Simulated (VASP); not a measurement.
# Mg4H in VASP: further runs, part 2 of 2

VASP 6.6.1. Earlier steps stand in the parts before.

## Step 3: Single point, PBEsol

Input file INCAR:

```
SYSTEM = Mg4H
  PREC = Accurate
  ENCUT = 520
  EDIFF = 1E-6
  ISMEAR = 0
  SIGMA = 0.1
  LREAL = .FALSE.
  LASPH = .TRUE.
  NELM = 60
  ALGO = Normal
  ISIF = 2
  LWAVE = .FALSE.
  LCHARG = .FALSE.
  LDIPOL = .TRUE.
  IDIPOL = 3
  DIPOL = 0.5 0.5 0.330
  GGA = PS
  NBANDS = 12
```

Input file KPOINTS:

```
regular mesh
0
G
  8 5 1
  0 0 0
```

Input file POSCAR:

```
Mg4H
1.0
    3.1881999939      0.0000000000      0.0000000000
    0.0000000000      5.1084658709      0.0000000000
    0.0000000000      0.0000000000     19.1358427726
Mg H
4 1
Direct
    0.0000000000      0.7500000000      0.2090318178
    0.5000000000      0.2500000000      0.2571276385
    0.5000000000      0.7500000000      0.3576109084
    0.0000000000      0.2500000000      0.3990335238
    0.1250000000      0.7500000000      0.4288023117
```

Potentials or basis: VASP PAW PBE potentials, release 64 (Mg, H).

On the command line:

```
$ cat potpaw_PBE.64/Mg/POTCAR potpaw_PBE.64/H/POTCAR > POTCAR
$ mpirun -np 1 vasp_std > vasp.out
```

OUTCAR:

```text
SYSTEM = Mg4H
   PREC = Accurate
   ENCUT = 520
   EDIFF = 1E-6
   ISMEAR = 0
   LREAL = .FALSE.
   LASPH = .TRUE.
   NELM = 60
   ISIF = 2
   GGA = PS

 ion  position               nearest neighbor table
   1  0.000  0.750  0.209-   2 3.15   2 3.15   2 3.15   2 3.15   3 3.26   3 3.26
   2  0.500  0.250  0.257-   1 3.15   1 3.15   1 3.15   1 3.15   4 3.15   4 3.15   3 3.20   3 3.20

   3  0.500  0.750  0.358-   5 1.81   4 3.11   4 3.11   4 3.11   4 3.11   2 3.20   2 3.20   1 3.26
                             1 3.26
   4  0.000  0.250  0.399-   3 3.11   3 3.11   3 3.11   3 3.11   2 3.15   2 3.15
   5  0.125  0.750  0.429-   3 1.81

  LATTYP: Found a simple orthorhombic cell.
 ALAT       =     3.1881999939
 B/A-ratio  =     1.6023040840
 C/A-ratio  =     6.0020835610

  Lattice vectors:

 A1 = (   3.1881999939,   0.0000000000,   0.0000000000)
 A2 = (   0.0000000000,   5.1084658709,   0.0000000000)
 A3 = (   0.0000000000,   0.0000000000,  19.1358427726)

Analysis of symmetry for initial positions (statically):
=====================================================================
 Subroutine PRICEL returns:
 Original cell was already a primitive cell.

 Routine SETGRP: Setting up the symmetry group for a
 simple orthorhombic supercell.

 Subroutine GETGRP returns: Found  2 space group operations
 (whereof  1 operations were pure point group operations)
 out of a pool of  8 trial point group operations.

The static configuration has the point symmetry C_1 .
 The point group associated with its full space group is C_1h.

Analysis of symmetry for dynamics (positions and initial velocities):
=====================================================================
 Subroutine PRICEL returns:
 Original cell was already a primitive cell.

[... 139 lines left out ...]
 maximum number of plane-waves:      8432
 NGX is ok and might be reduce to    24

 dipolmoment           0.000000      0.000000      0.000235 electrons x Angstroem

 number of electron       9.0000000 magnetization

 dipolmoment           0.000000      0.000000     -0.003316 electrons x Angstroem

 Free energy of the ion-electron system (eV)
  ---------------------------------------------------
  ext. energy  EPLUGINS =         0.00000000
  ---------------------------------------------------
  free energy    TOTEN  =        -8.58986417 eV

  energy without entropy =       -8.57450422  energy(sigma->0) =       -8.58218419

 E-fermi :  -1.8130     XC(G=0):  -3.4639

 val. band max:       -1.8452835236   @ k =   0.2500   0.0000   0.0000
 cond. band min:      -1.8116444176   @ k =   0.2500   0.4000   0.0000
 fundamental gap:      0.0336391060
 Fermi energy:        -1.8130083312

 k-point     1 :       0.0000    0.0000    0.0000
  band No.  band energies     occupation
      1      -8.4278      2.00000
      2      -6.5877      2.00000
      3      -3.9037      2.00000
      4      -2.6895      2.00000
      5      -2.4273      2.00000
      6      -0.8559      0.00000
      7      -0.7481      0.00000
      8      -0.3619      0.00000
      9       1.4674      0.00000
     10       2.1328      0.00000
     11       2.4725      0.00000
     12       2.5619      0.00000
[... 196 lines left out ...]
 k-point    15 :       0.5000    0.4000    0.0000
  band No.  band energies     occupation
      1      -5.5061      2.00000
      2      -3.5101      2.00000
      3      -3.0136      2.00000
      4      -2.5630      2.00000
      5      -1.9249      1.88637
      6      -1.1782      0.00000
      7      -0.5629      0.00000
      8      -0.2003      0.00000
      9       0.7883      0.00000
     10       1.4202      0.00000
     11       2.1314      0.00000
     12       2.4227      0.00000

------------------------ aborting loop because EDIFF is reached ----------------------------------------

 vacuum level on the upper side and lower side of the slab       (xc-potential included)        -0.147        -0.138

  FORCE on cell =-STRESS in cart. coord.  units (eV):
  Direction    XX          YY          ZZ          XY          YZ          ZX
  --------------------------------------------------------------------------------------
  -------------------------------------------------------------------------------------
  Total       -1.5596319     -1.3042531     -0.5244489      0.0000000      0.0000000     -0.8916818
  in kB       -8.0176859     -6.7048461     -2.6960633      0.0000000      0.0000000     -4.5839177
  external PRESSURE =      -5.8061984 kB  Pullay stress =       0.0000000 kB

 VOLUME and BASIS-vectors are now :
 -----------------------------------------------------------------------------
  energy-cutoff  :      520.00
  volume of cell :      311.66
      direct lattice vectors                 reciprocal lattice vectors
     3.188199994  0.000000000  0.000000000     0.313656609  0.000000000  0.000000000
     0.000000000  5.108465871  0.000000000     0.000000000  0.195753486  0.000000000
     0.000000000  0.000000000 19.135842773     0.000000000  0.000000000  0.052257954

 POSITION                                       TOTAL-FORCE (eV/Angst)
 -----------------------------------------------------------------------------------
      0.00000      3.83135      4.00000        -0.005049      0.000000      0.203108
      1.59410      1.27712      4.92035         0.047991      0.000000     -0.008795
      1.59410      3.83135      6.84319         0.485117      0.000000     -0.238582
      0.00000      1.27712      7.63584         0.165485      0.000000      0.021920
      0.39852      3.83135      8.20549        -0.693544      0.000000      0.022349
 -----------------------------------------------------------------------------------
    total drift:                               -0.000066      0.000000     -0.000053

  FREE ENERGIE OF THE ION-ELECTRON SYSTEM (eV)
  ---------------------------------------------------
  free  energy   TOTEN  =        -8.5898641668 eV

  energy  without entropy=       -8.5745042214  energy(sigma->0) =       -8.58218419

 vacuum level on the upper side and lower side of the slab         1.879         1.861
```

OSZICAR:

```text
N       E                     dE             d eps       ncg     rms          rms(c)
DAV:   1     0.156039497188E+02    0.15604E+02   -0.21639E+03   360   0.432E+02
DAV:   2    -0.768258501878E+01   -0.23287E+02   -0.22095E+02   524   0.668E+01
DAV:   3    -0.921268677955E+01   -0.15301E+01   -0.15118E+01   444   0.175E+01
[... 13 lines left out ...]
DAV:  17    -0.858981949958E+01   -0.31417E-04   -0.30488E-06   396   0.615E-03    0.131E-03
DAV:  18    -0.858984668862E+01   -0.27189E-04   -0.14197E-06   404   0.424E-03    0.773E-04
DAV:  19    -0.858985964507E+01   -0.12956E-04   -0.74602E-07   412   0.271E-03    0.471E-04
DAV:  20    -0.858986373603E+01   -0.40910E-05   -0.31399E-07   412   0.176E-03    0.258E-04
DAV:  21    -0.858986416678E+01   -0.43075E-06   -0.41897E-08   392   0.872E-04
   1 F= -.85898642E+01 E0= -.85821842E+01  d E =-.153599E-01
```

Wall time 54 s (1 thread of Intel Xeon 8481C, shared host); peak memory 0.35 GiB.

What came out:

* Free energy: -8.5899 eV
* Largest force: 0.694 eV/Å
* Band gap on the k mesh: zero (an odd number of electrons rules out a gap without spin polarisation)

Forces in eV/Å, atoms in the order of the input:
```
Mg  -0.005  0.000  0.203
Mg   0.048  0.000 -0.009
Mg   0.485  0.000 -0.239
Mg   0.165  0.000  0.022
H   -0.694  0.000  0.022
```

Levels at points of the mesh, in eV from the Fermi level:
| k point | band 1 | band 2 | band 3 | band 4 | band 5 | band 6 | band 7 | band 8 |
| --- | --- | --- | --- | --- | --- | --- | --- | --- |
| (0.00, 0.00, 0.00) | -6.61 | -4.77 | -2.09 | -0.88 | -0.61 | 0.96 | 1.06 | 1.45 |
| (0.50, 0.00, 0.00) | -4.02 | -2.55 | -1.65 | -0.57 | 1.30 | 2.37 | 2.42 | 2.60 |

Caveat: the PAW data sets were made with another functional, which shifts forces and pressure a little.

## Step 4: Single point, PBEsol

Input file INCAR:

```
  PREC = Accurate
  ENCUT = 520
  EDIFF = 1E-7
  ISMEAR = 0
  SIGMA = 0.1
  LREAL = F
  LASPH = T
  NELM = 80
  ALGO = Normal
  ISIF = 2
  LWAVE = F
  LCHARG = T
  LDIPOL = T
  IDIPOL = 3
  DIPOL = 0.5 0.5 0.333
  GGA = PS
  LELF = T
  LVHAR = T
  LVACPOTAV = T
  NBANDS = 12
```

Input file KPOINTS:

```
regular mesh
0
Gamma
  8 5 1
```

Edit POSCAR of step 3 so:

```diff
@@ -12,2 +12,2 @@
     0.0000000000      0.2500000000      0.3990335238
-    0.1250000000      0.7500000000      0.4288023117
+    0.5000000000      0.3750000000      0.4422069260
```

On the command line:

```
$ cat potpaw_PBE.64/Mg/POTCAR potpaw_PBE.64/H/POTCAR > POTCAR
$ mpirun -np 1 vasp_std > vasp.out
```

Run time: 1.7 min. Hardware: 1 thread of Intel Xeon 8481C, shared host; peak memory 0.36 GiB.

The run converged. Its results:

| Item | Value |
| --- | --- |
| Free energy | -8.7232 eV |
| Largest force | 0.278 eV/Å |
| Band gap on the k mesh | zero (an odd number of electrons rules out a gap without spin polarisation) |

Forces on the atoms (eV/Å):
```
Mg   0.000 -0.118  0.225
Mg   0.000  0.119 -0.251
Mg   0.000 -0.159  0.004
Mg   0.000 -0.090  0.021
H    0.000  0.247  0.001
```

Levels at points of the mesh, in eV from the Fermi level:
```csv
k point,band 1,band 2,band 3,band 4,band 5,band 6,band 7,band 8,band 9,band 10
"(0.00, 0.00, 0.00)",-6.67,-5.03,-2.40,-0.91,-0.26,0.50,1.21,1.83,3.18,3.50
"(0.50, 0.00, 0.00)",-4.30,-2.47,-1.97,-0.29,0.72,2.33,2.34,2.67,3.18,3.69
```

Caveat: the PAW data sets were made with another functional, which shifts forces and pressure a little.

## Step 5: Single point, PBEsol

Input file INCAR:

```
SYSTEM = Mg4H
PREC = Accurate
ENCUT = 520
EDIFF = 1E-6
ISMEAR = 0
SIGMA = 0.1
LREAL = .FALSE.
LASPH = .TRUE.
NELM = 80
ALGO = Normal
ISIF = 2
LWAVE = .FALSE.
LCHARG = .TRUE.
LDIPOL = .TRUE.
IDIPOL = 3
DIPOL = 0.5 0.5 0.334
GGA = PS
LELF = .TRUE.
LVHAR = .TRUE.
LVACPOTAV = .TRUE.
NBANDS = 12
```

Input file KPOINTS:

```
regular mesh
0
G
  8 5 1
  0 0 0
```

Edit POSCAR of step 4 so:

```diff
@@ -12,2 +12,2 @@
     0.0000000000      0.2500000000      0.3990335238
-    0.5000000000      0.3750000000      0.4422069260
+    0.3750000000      0.7500000000      0.4495973639
```

On the command line:

```
$ cat potpaw_PBE.64/Mg/POTCAR potpaw_PBE.64/H/POTCAR > POTCAR
$ mpirun -np 1 vasp_std > vasp.out
```

Run time: 1.7 min. Hardware: 1 thread of Intel Xeon 8481C, shared host; peak memory 0.35 GiB.

The run converged. Its results:

```yaml
Free_energy: -8.1779 eV
Largest_force: 0.340 eV/Å
Band_gap_on_the_k_mesh: zero (an odd number of electrons rules out a gap without spin polarisation)
```

Forces in eV/Å, atoms in the order of the input:
```
Mg   0.006  0.000  0.203
Mg   0.068  0.000 -0.031
Mg   0.086  0.000 -0.329
Mg   0.163  0.000  0.138
H   -0.323  0.000  0.020
```

Levels at points of the mesh, in eV from the Fermi level:
| k point | band 1 | band 2 | band 3 | band 4 | band 5 | band 6 | band 7 | band 8 | band 9 | band 10 |
| --- | --- | --- | --- | --- | --- | --- | --- | --- | --- | --- |
| (0.00, 0.00, 0.00) | -6.26 | -4.50 | -2.08 | -0.80 | -0.34 | 0.83 | 1.18 | 1.72 | 3.40 | 3.59 |
| (0.50, 0.00, 0.00) | -3.18 | -2.43 | -1.67 | -0.25 | 0.64 | 2.46 | 2.50 | 2.74 | 3.05 | 3.28 |

Caveat: the PAW data sets were made with another functional, which shifts forces and pressure a little.

## Step 6: Overview

```csv
cell,gap on the mesh (eV),largest force (eV/Å)
"as given, atomic positions A",none,0.63
"as given, atomic positions B",none,0.69
"as given, atomic positions C",none,0.28
"as given, atomic positions D",none,0.34
```

Alike in all rows: task single point; level PBEsol; potentials or basis VASP PAW PBE potentials, release 64 (Mg, H); no spin polarisation; k mesh 8 × 5 × 1; cutoff (eV) 520; smearing gaussian 0.1 eV.

Caveats: the PAW data sets were made with another functional, which shifts forces and pressure a little.

Total energies depend on the potentials used, so only differences within one code and one set of settings carry meaning.

The gap in the log of VASP goes by the Fermi energy; the results here count the filled bands.